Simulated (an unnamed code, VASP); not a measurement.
## W in VASP and in the unnamed code

Contents of INCAR:

```
SYSTEM = W
ALGO = Normal
EDIFF = 1E-7
EDIFFG = -0.01
ENCUT = 500
GGA = PE
GGA_COMPAT = .False.
IBRION = 2
ISIF = 3
ISMEAR = 0
LASPH = .True.
LCHARG = .False.
LREAL = .False.
LWAVE = .False.
NELM = 120
NELMIN = 4
NSW = 100
PREC = Accurate
SIGMA = 0.1
```

File KPOINTS:

```
k-points
0
Gamma
  24 24 24
  0 0 0
```

Contents of POSCAR:

```
W
1.0
    0.0000000000      2.1875796400      2.2139034000
    1.6881542600      0.0000000000      2.2139034000
    1.6881542600      2.1875796400      0.0000000000
W
1
Direct
    0.0000000000      0.0000000000      0.0000000000
```

Input for the unnamed code:

```yaml
crystal:
  lattice:
    - [0.0, 2.18757964, 2.2139034]
    - [1.68815426, 0.0, 2.2139034]
    - [1.68815426, 2.18757964, 0.0]
  atoms:
    - { symbol: W, position: [0.0, 0.0, 0.0] }
basis:
  ecutwfc: 420
kpoints:
  mp_grid: { grid: [24, 24, 24] }
hamiltonian:
  xc: pbe
scf:
  occupations: { method: gaussian, width: 0.1 }
output:
  forces: true
  stress: true
  eigenvalues: true
relax:
  adjacent_minimum: "off"
  f_tol: 0.01
  max_steps: 80
  cell: { stress_tol: 0.05 }
```

Alike in both runs: task relaxation of cell and atoms; functional PBE; k mesh 24 × 24 × 24; occupations gaussian, width 0.1 eV; no spin polarisation.

|  | VASP | unnamed code |
| --- | --- | --- |
| version | VASP 6.6.1 | unnamed code |
| potentials or method | VASP PAW PBE potentials, release 64 (W_sv) | scalar-relativistic, plane waves, PAW |
| plane-wave cutoff (eV) | 500 | 420 |
| valence electrons in the cell | 14 | 14 |

|  | VASP | unnamed code | unnamed code less VASP |
| --- | --- | --- | --- |
| gap on the k mesh at the Fermi level, each at its own relaxed structure (eV) | none | none | - |
| relaxed volume (Å³/atom) | 16.16 | 16.14 | -0.028 |
| relaxed length of the cell vector where the two differ most in proportion (Å) | 2.759 | 2.757 | -0.0016 |

A gap of «none» marks a metal or a gap that the smearing closes.

Spin-orbit coupling is off throughout.

How long it took:

- unnamed code: 191 s of wall time on 1 thread of an Arm Neoverse N1, started by `dft run input.yaml --threads 1 --pin off --max-ram 2560MiB --backend cpu --events-out ev --progress --plain --runs-dir out`.

Each time is that of a single run on a host shared with other jobs, which can slow it. The unnamed code's time covers its whole relaxation, of 5 steps. The unnamed code was a development build. These times show the scale of the cost.
